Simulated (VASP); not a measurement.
CdS:

```
Cd S
1.0
     0.00000    2.91650    2.91650
     2.91650    0.00000    2.91650
     2.91650    2.91650    0.00000
Cd S
1 1
Direct
  0.00000 0.00000 0.00000
  0.25000 0.25000 0.25000
```

```yaml
Program: VASP 6.6.1
Task: relaxation of cell and atoms
Functional: HSE06
Potentials_or_basis: VASP PAW PBE potentials, release 64 (Cd, S)
Cutoff: 600 eV
k_mesh: 6 × 6 × 6
Occupations: gaussian, width 0.02 eV
Spin: no spin polarisation
```

At the start: pressure 2.0 GPa; volume 24.81 Å³/atom.

Q: Where does the relaxation end?

A: Over 3 steps the energy falls by 4.8 meV/atom and the volume is 25.60 Å³/atom (+3.2 %); space group F-43m (No. 216, to 0.1 Å) before and after.

Step by step:
```tsv
step	energy change (eV)	largest force (eV/Å)	pressure (GPa)	volume (Å³)
1	0.0000	0.0000	2.00	49.62
2	-0.0080	0.0000	-0.75	51.87
3	-0.0096	0.0000	0.00	51.20
```

Final structure:
```
Cd S
1.0
     0.00000    2.94720    2.94720
     2.94720    0.00000    2.94720
     2.94720    2.94720    0.00000
Cd S
1 1
Direct
  0.00000 0.00000 0.00000
  0.25000 0.25000 0.25000
```

Caveat: the PAW data sets were made with another functional, which shifts forces and pressure a little.

The HSE06 cell relaxation behind this (2 atoms in its input) took 63 min of wall time on 2 MPI ranks of Intel Xeon 6975P-C (Granite Rapids). The command was `mpirun -np 2 vasp_std > vasp.out`. The host was shared with other jobs.
